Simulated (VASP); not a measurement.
The system is ZrTeSe, a slab with vacuum.

```
Zr Se Te
1.0
     3.82743    0.00000    0.00000
    -1.91372    3.31466    0.00000
     0.00000    0.00000   31.62931
Zr Se Te
1 1 1
Direct
  0.33333 0.66667 0.28868
  0.66667 0.33333 0.33785
  0.66667 0.33333 0.22711
```

Base run:

| Quantity | Value |
| --- | --- |
| Program | VASP 6.6.1 |
| Functional | PBE |
| Potentials or basis | VASP PAW PBE potentials, release 64 (Zr_sv, Se, Te) |
| Cutoff | 520 eV |
| k mesh | 12 × 12 × 1 |
| Occupations | fermi-dirac, width 0.02 eV |
| Spin | no spin polarisation |

Its results: band gap on the k mesh 0.49 eV (least direct gap 0.81 eV); largest force 0.219 eV/Å.

Problem. The run is repeated on the same cell with these changes: functional from PBE to r2SCAN; occupations from fermi-dirac, width 0.02 eV to gaussian, width 0.01 eV. What comes out?

Solution. Band gap on the k mesh 0.76 eV (least direct gap 1.12 eV); largest force 0.014 eV/Å.

Caveats: semilocal functionals underestimate gaps, and a narrow one can read as zero; spin-orbit coupling is left out, which moves the levels of the heavy elements; the PAW data sets were made with another functional, which shifts forces and pressure a little (at least some runs).

A k mesh can miss the band edges.

Wall-clock times with 3 atoms in the input: PBE single point, 4.8 min; r2SCAN single point, 27 min. They ran on one MPI rank of Intel Xeon Platinum 8259CL (Skylake/Cascade Lake). Launch command: `mpirun -np 1 vasp_std > vasp.out`. This isn't a like-for-like benchmark. The hosts were shared with other jobs, which can slow a run.
